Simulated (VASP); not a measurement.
A run of VASP 6.6.1 is set up as follows.

Contents of INCAR:

```
PREC     = Accurate       # precision mode
ENCUT    = 500            # plane-wave cutoff, eV
EDIFF    = 1E-7           # SCF threshold, eV
ISMEAR   = 0              # smearing method
SIGMA    = 0.01           # smearing width, eV
LREAL    = False          # projectors in reciprocal space
LASPH    = True           # aspherical terms in the spheres
NELM     = 120            # most SCF steps
ALGO     = Normal         # electronic algorithm
ISIF     = 3              # what is computed and relaxed
LWAVE    = False          # write WAVECAR
LCHARG   = False          # write CHGCAR
GGA      = CA             # functional
IBRION   = 2              # ionic algorithm
NSW      = 80             # ionic steps
EDIFFG   = -0.001         # ionic threshold
GGA_COMPAT= False        
NELMIN   = 4
```

Contents of KPOINTS:

```
regular mesh
0
Gamma
  8 8 8
```

POSCAR

```
NaI
1.0
    0.0000000000      3.1301350737      3.1301350737
    3.1301350737      0.0000000000      3.1301350737
    3.1301350737      3.1301350737      0.0000000000
Na I
1 1
Direct
    0.0000000000      0.0000000000      0.0000000000
    0.5000000000      0.5000000000      0.5000000000
```

Potentials or basis: VASP PAW LDA potentials, release 64 (Na_pv, I).

Launch:

```sh
$ cat potpaw_LDA.64/Na_pv/POTCAR potpaw_LDA.64/I/POTCAR > POTCAR
$ mpirun -np 1 vasp_std > vasp.out
```

**Question.** What does it give for the band gap on the k mesh?

**Answer.** 3.63 eV.

**Question.** What does it give for the space group after relaxing (to 0.1 Å)?

**Answer.** Fm-3m (No. 225).

**Question.** Predict the relaxed cell.

**Answer.** a = 4.428 Å, b = 4.428 Å, c = 4.428 Å, α = 60.00°, β = 60.00°, γ = 60.00°.

**Question.** What does it give for the relaxed volume?

**Answer.** 30.69 Å³/atom.

Final structure:
```
CELL_PARAMETERS angstrom
0.00000 3.13085 3.13085
3.13085 0.00000 3.13085
3.13085 3.13085 0.00000
ATOMIC_POSITIONS crystal
Na 0.00000 0.00000 0.00000
I 0.50000 0.50000 0.50000
```

Caveat: spin-orbit coupling is left out, which moves the levels of the heavy elements.

Run time: the LDA cell relaxation behind this (2 atoms in its input) took 18 s of wall time on one MPI rank of Intel Xeon 8481C. The host was shared, so the time is rough.
